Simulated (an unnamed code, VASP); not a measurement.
**OF2 in VASP and in the unnamed code**

```
O F
1.0
    -0.06544    5.49054    0.11916
     5.30080   -0.06544   -0.01230
     2.62663    2.62585   -3.72107
O F
4 8
Direct
  0.35080 0.11005 0.79441
  0.10208 0.36579 0.27424
  0.65323 0.88741 0.20945
  0.89939 0.65852 0.69727
  0.60126 0.20703 0.60998
  0.22587 0.28251 0.12073
  0.29693 0.20674 0.58212
  0.20703 0.57825 0.08504
  0.37970 0.80974 0.38730
  0.82095 0.35330 0.89013
  0.70993 0.79515 0.41385
  0.79863 0.70387 0.88012
```

Alike in both runs: task single point; functional r2SCAN; k mesh 4 × 4 × 5; no spin polarisation.

|  | VASP | unnamed code |
| --- | --- | --- |
| version | VASP 6.6.1 | unnamed code |
| potentials or method | VASP PAW PBE potentials, release 64 (O, F) | PAW plane waves |
| plane-wave cutoff (eV) | 520 | 500 |
| occupations | fermi-dirac, width 0.1 eV | fermi-dirac |
| valence electrons in the cell | 80 | 80 |

VASP gave:

* gap on the k mesh at the Fermi level (eV): 3.85
* rms of the force components (eV/Å): 26.559

Problem. What did the unnamed code give for the same quantities?

Solution. gap on the k mesh at the Fermi level (eV): 3.90; rms of the force components (eV/Å): 22.632.

VASP's potentials were made for PBE, not for r2SCAN. Atom by atom the forces differ by 3.966 eV/Å (rms over components).

Noted on VASP's run: the standard files for N, O and F lose accuracy on very short bonds.
